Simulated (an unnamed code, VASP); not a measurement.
# C: VASP beside the unnamed code

The input INCAR:

```
PREC = Accurate
ENCUT = 520
EDIFF = 1E-6
ISMEAR = 0
SIGMA = 0.05
LREAL = F
LASPH = T
NELM = 100
ALGO = Normal
ISIF = 2
LWAVE = F
LCHARG = F
GGA = CA
NBANDS = 11
```

Contents of KPOINTS:

```
Automatic mesh
0
Gamma
  12 12 12
```

File POSCAR:

```
C
1.0
    0.0000000000      1.8217417046      1.7783842520
    1.8217417046      0.0000000000      1.7783842520
    1.8217417046      1.8217417046      0.0000000000
C
2
Direct
    0.5000000000      0.5000000000      0.5000000000
    0.7500000000      0.7500000000      0.7500000000
```

Input for the unnamed code:

```yaml
crystal:
  lattice:
    - [0.0, 1.8217417046, 1.778384252]
    - [1.8217417046, 0.0, 1.778384252]
    - [1.8217417046, 1.8217417046, 0.0]
  atoms:
    - { symbol: C, position: [0.5, 0.5, 0.5] }
    - { symbol: C, position: [0.75, 0.75, 0.75] }
basis:
  ecutwfc: 520.0
kpoints:
  mp_grid: { grid: [12, 12, 12] }
hamiltonian:
  xc: lda
  pseudopotentials: { kind: paw, paw: { folder: soft_1 } }
scf:
  occupations: { method: gaussian, width: 0.05 }
output:
  forces: true
  stress: true
  eigenvalues: true
```

Alike in both runs: task single point; functional LDA; k mesh 12 × 12 × 12; occupations gaussian, width 0.05 eV; no spin polarisation.

```csv
,VASP,unnamed code
version,VASP 6.6.1,unnamed code
potentials or method,"VASP PAW LDA potentials, release 64 (C), cutoff 520 eV","scalar-relativistic, plane waves, PAW"
valence electrons in the cell,8,8
```

The unnamed code gave:

| Quantity | Value |
| --- | --- |
| gap on the k mesh at the Fermi level (eV) | 3.45 |
| least direct gap on the mesh (eV) | 5.02 |
| pressure (GPa) | -28.6 |
| traceless stress, the component that is largest in VASP (GPa) | 13.90 |

Question: Which values does VASP return?

Answer: gap on the k mesh at the Fermi level (eV): 3.44; least direct gap on the mesh (eV): 5.02; pressure (GPa): -27.3; traceless stress, the component that is largest in VASP (GPa): 13.88.

LDA's correlation is that of Perdew and Zunger in VASP and of Perdew and Wang (1992) in the unnamed code.

How long it took:

|  | VASP | unnamed code |
| --- | --- | --- |
| wall time | not given | 1.2 s |
| run on | 1 core | 1 thread |
| processor | Intel Xeon 8259CL | Arm Neoverse V2 |
| launch command | `mpirun -np 1 vasp_std > vasp.out` | `dft run input.yaml --threads 1 --pin off --max-ram 2048MiB --backend cpu --events-out ev --progress --plain --runs-dir out` |

Each run was timed once on a host shared with other jobs, which can slow it. A run may also have computed things that aren't shown. The unnamed code was a development build. These times show the scale of the cost.
